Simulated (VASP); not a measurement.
# BeZn2O3 (R-3m) in VASP: single point with PBE

Aim: the single point of BeZn2O3 with PBE.

Everything below comes from runs of VASP 6.6.1. Logs are shortened: lines on timing, memory, paths and dates and some standing lists are left out, and cuts for length are marked.

### 1 The cell of the first run

The structure is trigonal, space group R-3m (No. 166). Conventional cell: a = 5.283 Å, b = 5.283 Å, c = 7.411 Å, α = 90.00°, β = 90.00°, γ = 120.00°. Within 2.6 Å of Be (site symmetry -3m) lie 6 O at 1.96 Å and 2 Zn at 2.46 Å. Zn (site symmetry 3m) has 3 O at 1.95 Å and 1 Be at 2.46 Å and 1 Zn at 2.50 Å within 2.6 Å. O (site symmetry 2/m) has 2 Zn at 1.95 Å and 2 Be at 1.96 Å and 4 O at 2.64 Å within 2.7 Å.

The cell was generated, and may not be a known phase.

### 2 Single point, PBE

Contents of INCAR:

```
PREC     = Accurate       # precision mode
ENCUT    = 1340           # plane-wave cutoff, eV
EDIFF    = 1E-6           # SCF threshold, eV
ISMEAR   = 0              # smearing method
SIGMA    = 0.15           # smearing width, eV
LREAL    = F              # projectors in reciprocal space
LASPH    = T              # aspherical terms in the spheres
NELM     = 120            # most SCF steps
ALGO     = Normal         # electronic algorithm
ISIF     = 2              # what is computed and relaxed
LWAVE    = F              # write WAVECAR
LCHARG   = T              # write CHGCAR
GGA      = PE             # functional
LELF     = T              # ELF
LVHAR    = T            
NBANDS   = 31             # bands
GGA_COMPAT= F
```

Contents of KPOINTS:

```
Automatic mesh
0
Gamma
  3 3 3
```

Contents of POSCAR:

```
BeZn2O3
1.0
    2.6413095655      1.5249607886      2.4703692018
   -2.6413095655      1.5249607886      2.4703692018
    0.0000000000     -3.0499215773      2.4703692018
Be Zn O
1 2 3
Direct
    0.0000000000      0.0000000000      0.0000000000
    0.6685475548      0.6685475548      0.6685475548
    0.3314524452      0.3314524452      0.3314524452
    0.0000000000      0.5000000000      0.0000000000
    0.5000000000      0.0000000000      0.0000000000
    0.0000000000      0.0000000000      0.5000000000
```

Potentials or basis: VASP PAW PBE potentials, release 64 (Be, Zn, O_h).

On the command line:

```console
$ cat potpaw_PBE.64/Be/POTCAR potpaw_PBE.64/Zn/POTCAR potpaw_PBE.64/O_h/POTCAR > POTCAR
$ mpirun -np 1 vasp_std > vasp.out
```

OUTCAR:

```text
PREC = Accurate
   ENCUT = 1340
   EDIFF = 1E-6
   ISMEAR = 0
   LREAL = F
   LASPH = T
   NELM = 120
   ISIF = 2
   GGA = PE

 ion  position               nearest neighbor table
   1  0.000  0.000  0.000-   2 2.46   3 2.46
   2  0.669  0.669  0.669-   6 1.95   5 1.95   4 1.95   1 2.46   3 2.50
   3  0.331  0.331  0.331-   6 1.95   5 1.95   4 1.95   1 2.46   2 2.50
   4  0.000  0.500  0.000-   2 1.95   3 1.95
   5  0.500  0.000  0.000-   2 1.95   3 1.95
   6  0.000  0.000  0.500-   2 1.95   3 1.95

  LATTYP: Found a trigonal (rhomboedric) cell.
 ALAT       =     3.9248879756
 COS(alpha) =     0.0942380494

  Lattice vectors:

 A1 = (   2.6413095655,   1.5249607886,   2.4703692018)
 A2 = (  -2.6413095655,   1.5249607886,   2.4703692018)
 A3 = (   0.0000000000,  -3.0499215773,   2.4703692018)

Analysis of symmetry for initial positions (statically):
=====================================================================
 Subroutine PRICEL returns:
 Original cell was already a primitive cell.

 Routine SETGRP: Setting up the symmetry group for a
 trigonal (rhombohedral) supercell.

 Subroutine GETGRP returns: Found 12 space group operations
 (whereof 12 operations were pure point group operations)
 out of a pool of 12 trial point group operations.

The static configuration has the point symmetry D_3d.

Analysis of symmetry for dynamics (positions and initial velocities):
=====================================================================
 Subroutine PRICEL returns:
 Original cell was already a primitive cell.

 Routine SETGRP: Setting up the symmetry group for a
 trigonal (rhombohedral) supercell.

 Subroutine GETGRP returns: Found 12 space group operations
 (whereof 12 operations were pure point group operations)
 out of a pool of 12 trial point group operations.

The dynamic configuration has the point symmetry D_3d.

 Subroutine INISYM returns: Found 12 space group operations
 (whereof 12 operations are pure point group operations),
 and found     1 'primitive' translations

----------------------------------------------------------------------------------------

                                     Primitive cell

  volume of cell :      59.7023

  direct lattice vectors                    reciprocal lattice vectors
     2.641309565  1.524960789  2.470369202     0.189300038  0.109292428  0.134932598
    -2.641309565  1.524960789  2.470369202    -0.189300038  0.109292428  0.134932598
     0.000000000 -3.049921577  2.470369202     0.000000000 -0.218584855  0.134932598

  length of vectors
     3.924887976  3.924887976  3.924887976     0.256877685  0.256877685  0.256877685

  position of ions in fractional coordinates (direct lattice)
     0.000000000  0.000000000  0.000000000
     0.668547555  0.668547555  0.668547555
     0.331452445  0.331452445  0.331452445
     0.000000000  0.500000000  1.000000000
     0.500000000  0.000000000  1.000000000
     0.000000000  0.000000000  0.500000000

  ion indices of the primitive-cell ions
   primitive index   ion index
                 1           1
                 2           2
                 3           3
                 4           4
                 5           5
                 6           6

----------------------------------------------------------------------------------------

 KPOINTS: Automatic mesh

Automatic generation of k-mesh.
 Grid dimensions read from file:
 generate k-points for:    3    3    3

 Generating k-lattice:

  Cartesian coordinates                     Fractional coordinates (reciprocal lattice)
     0.063100013  0.036430809  0.044977533     0.333333333  0.000000000  0.000000000
    -0.063100013  0.036430809  0.044977533     0.000000000  0.333333333  0.000000000
     0.000000000 -0.072861618  0.044977533     0.000000000  0.000000000  0.333333333

  Length of vectors
     0.085625895  0.085625895  0.085625895

  Shift w.r.t. Gamma in fractional coordinates (k-lattice)
     0.000000000  0.000000000  0.000000000

 Subroutine IBZKPT returns following result:
 ===========================================

 Found      6 irreducible k-points:

 Following reciprocal coordinates:
            Coordinates               Weight
  0.000000  0.000000  0.000000      1.000000
  0.333333 -0.000000 -0.000000      6.000000
  0.333333  0.333333 -0.000000      6.000000
 -0.333333  0.333333  0.000000      6.000000
  0.333333  0.333333  0.333333      2.000000
 -0.333333  0.333333  0.333333      6.000000
   k-points           NKPTS =      6   k-points in BZ     NKDIM =      6   number of bands    NBANDS=     31
   number of dos      NEDOS =    301   number of ions     NIONS =      6
   total plane-waves  NPLWV = 110592
   dimension x,y,z NGX =    48 NGY =   48 NGZ =   48
   dimension x,y,z NGXF=    96 NGYF=   96 NGZF=   96
   ions per type =               1   2   3
   NGX,Y,Z   is equivalent  to a cutoff of  20.33, 20.33, 20.33 a.u.
   NGXF,Y,Z  is equivalent  to a cutoff of  40.66, 40.66, 40.66 a.u.
 SYSTEM =  unknown system
   PREC   = accura    normal or accurate (medium, high low for compatibility)
   ISTART =      0    job   : 0-new  1-cont  2-samecut
   ICHARG =      2    charge: 1-file 2-atom 10-const
   ISPIN  =      1    spin polarized calculation?
   LNONCOLLINEAR =      F non collinear calculations
   LSORBIT =      F    spin-orbit coupling
   LASPH  =      T    aspherical Exc in radial PAW
   ENCUT  = 1340.0 eV  98.49 Ry    9.92 a.u.  11.71 11.71 11.71*2*pi/ulx,y,z
   NELM   =    120;   NELMIN=  2; NELMDL= -5     # of ELM steps
   EDIFF  = 0.1E-05   stopping-criterion for ELM
   LREAL  =      F    real-space projection
   EDIFFG = 0.1E-04   stopping-criterion for IOM
   NSW    =      0    number of steps for IOM
   IBRION =     -1    ionic relax: 0-MD 1-quasi-New 2-CG
   NFREE  =      0    steps in history (QN), initial steepest desc. (CG)
   ISIF   =      2    stress and relaxation
   ISYM   =      2    0-nonsym 1-usesym 2-fastsym
   POTIM  = 0.5000    time-step for ionic-motion
   TEBEG  =    0.0;   TEEND  =   0.0 temperature during run
   PSTRESS=    0.0 pullay stress
   NELECT =      44.0000    total number of electrons
   NUPDOWN=      -1.0000    fix difference up-down
   EMIN   =  10.00;   EMAX   =-10.00  energy-range for DOS
   EFERMI =   0.00;   METHOD = LEGACY
   ISMEAR =     0;   SIGMA  =   0.15  broadening in eV -4-tet -1-fermi 0-gaus
   EFERMI_NEDOS =   21; number of points for ismear=-14 and -15
   IALGO  =     38    algorithm
   IMIX   =      4    mixing-type and parameters
     AMIX     =   0.40;   BMIX     =  1.00
     AMIX_MAG =   1.60;   BMIX_MAG =  1.00
  volume/ion in A,a.u.               =       9.95        67.15
  Fermi-wavevector in a.u.,A,eV,Ry     =   1.478752  2.794436 29.751963  2.186708
  Thomas-Fermi vector in A             =   2.592994
   LORBIT       =      0    0 simple, 1 ext, 2 COOP (PROOUT), +10 PAW based schemes
   GGA     = PE    functional components
   LHFCALC =     F    Hartree Fock is set to
   AEXX    =    0.0000 exact exchange contribution
   IVDW    =     0    specifies the selected vdW correction
   LEPSILON=     F    determine dielectric tensor
   LRPA    =     F    only Hartree local field effects (RPA)
 non-spin polarized calculation
 Gauss-broadening in eV      SIGMA  =   0.15
  energy-cutoff  :     1340.00
  volume of cell :       59.70
 maximum number of plane-waves:      6665
   NGX = 23   NGY = 23   NGZ = 23

 number of electron      44.0000004 magnetization

 Free energy of the ion-electron system (eV)
  ---------------------------------------------------
  ext. energy  EPLUGINS =         0.00000000
  ---------------------------------------------------
  free energy    TOTEN  =       -26.58125098 eV

  energy without entropy =      -26.56547419  energy(sigma->0) =      -26.57336259

 E-fermi :   3.0405     XC(G=0): -11.4289

 val. band max:        2.9115930734   @ k =   0.3333   0.3333   0.3333
 cond. band min:       3.2561015725   @ k =   0.3333   0.3333   0.3333
 fundamental gap:      0.3445084992
 Fermi energy:         3.0405218090

 k-point     1 :       0.0000    0.0000    0.0000
  band No.  band energies     occupation
      1     -15.5331      2.00000
      2     -13.4803      2.00000
      3     -13.4803      2.00000
      4      -3.9480      2.00000
      5      -3.8808      2.00000
      6      -3.8808      2.00000
[... 23 lines left out ...]
     30      13.9454      0.00000
     31      17.0806      0.00000

 k-point     2 :       0.3333   -0.0000   -0.0000
  band No.  band energies     occupation
      1     -15.1255      2.00000
      2     -14.0024      2.00000
      3     -13.4792      2.00000
      4      -3.9764      2.00000
      5      -3.7299      2.00000
      6      -3.5789      2.00000
[... 23 lines left out ...]
     30      14.5215      0.00000
     31      15.7430      0.00000

 k-point     3 :       0.3333    0.3333   -0.0000
  band No.  band energies     occupation
      1     -14.8803      2.00000
      2     -13.8650      2.00000
      3     -13.8538      2.00000
      4      -4.2647      2.00000
      5      -3.6522      2.00000
      6      -3.5011      2.00000
[... 23 lines left out ...]
     30      14.4833      0.00000
     31      15.2239      0.00000

 k-point     4 :      -0.3333    0.3333    0.0000
  band No.  band energies     occupation
      1     -14.6945      2.00000
      2     -14.2312      2.00000
      3     -13.7091      2.00000
      4      -3.8630      2.00000
      5      -3.6707      2.00000
      6      -3.5707      2.00000
[... 23 lines left out ...]
     30      14.9066      0.00000
     31      15.2911      0.00000

 k-point     5 :       0.3333    0.3333    0.3333
  band No.  band energies     occupation
      1     -14.8081      2.00000
      2     -13.8427      2.00000
      3     -13.8427      2.00000
      4      -4.4809      2.00000
      5      -3.4919      2.00000
      6      -3.4919      2.00000
[... 23 lines left out ...]
     30      15.1116      0.00000
     31      17.1147      0.00000

 k-point     6 :      -0.3333    0.3333    0.3333
  band No.  band energies     occupation
      1     -14.5116      2.00000
      2     -14.1953      2.00000
      3     -13.8505      2.00000
      4      -3.9819      2.00000
      5      -3.7410      2.00000
      6      -3.5916      2.00000
[... 23 lines left out ...]
     30      15.5643      0.00000
     31      16.0219      0.00000

------------------------ aborting loop because EDIFF is reached ----------------------------------------

  FORCE on cell =-STRESS in cart. coord.  units (eV):
  Direction    XX          YY          ZZ          XY          YZ          ZX
  --------------------------------------------------------------------------------------
  -------------------------------------------------------------------------------------
  Total        0.3236153      0.3236153      0.3210010      0.0000000     -0.0000000      0.0000000
  in kB        8.6845732      8.6845732      8.6144169      0.0000000     -0.0000000      0.0000000
  external PRESSURE =       8.6611877 kB  Pullay stress =       0.0000000 kB

 VOLUME and BASIS-vectors are now :
 -----------------------------------------------------------------------------
  energy-cutoff  :     1340.00
  volume of cell :       59.70
      direct lattice vectors                 reciprocal lattice vectors
     2.641309565  1.524960789  2.470369202     0.189300038  0.109292428  0.134932598
    -2.641309565  1.524960789  2.470369202    -0.189300038  0.109292428  0.134932598
     0.000000000 -3.049921577  2.470369202     0.000000000 -0.218584855  0.134932598

 POSITION                                       TOTAL-FORCE (eV/Angst)
 -----------------------------------------------------------------------------------
      0.00000      0.00000      0.00000        -0.000000     -0.000000     -0.000000
      0.00000     -0.00000      4.95468        -0.000000      0.000000     -0.142573
      0.00000     -0.00000      2.45643        -0.000000     -0.000000      0.142573
     -1.32065      0.76248      1.23518         0.000000     -0.000000     -0.000000
      1.32065      0.76248      1.23518        -0.000000      0.000000     -0.000000
      0.00000     -1.52496      1.23518         0.000000     -0.000000     -0.000000
 -----------------------------------------------------------------------------------
    total drift:                               -0.000000     -0.000000      0.000000

  FREE ENERGIE OF THE ION-ELECTRON SYSTEM (eV)
  ---------------------------------------------------
  free  energy   TOTEN  =       -26.5812509817 eV

  energy  without entropy=      -26.5654741932  energy(sigma->0) =      -26.57336259
```

Wall time 46 s (1 thread of Intel Xeon Platinum 8488C (Sapphire Rapids), shared host); peak memory 0.34 GiB.

Results:

```
Free energy            : -26.5813 eV
Pressure               : 0.9 GPa
Largest force          : 0.143 eV/Å
Band gap on the k mesh : zero (bands 22 and 23 overlap by 0.49 eV)
```

Forces in eV/Å, atoms in the order of the input:
```
Be   0.000  0.000  0.000
Zn   0.000  0.000 -0.143
Zn   0.000  0.000  0.143
O    0.000  0.000  0.000
O    0.000  0.000  0.000
O    0.000  0.000  0.000
```

Levels at points of the mesh, in eV from the Fermi level:
```
           k point  band 20  band 21  band 22  band 23  band 24  band 25
(0.00, 0.00, 0.00)    -1.20    -0.67    -0.62    -0.62     6.20     6.80
```

Caveat: the k points lie up to 0.54 Å⁻¹ apart; semilocal functionals underestimate gaps, and a narrow one can read as zero.

The gap in the log of VASP goes by the Fermi energy; the results here count the filled bands.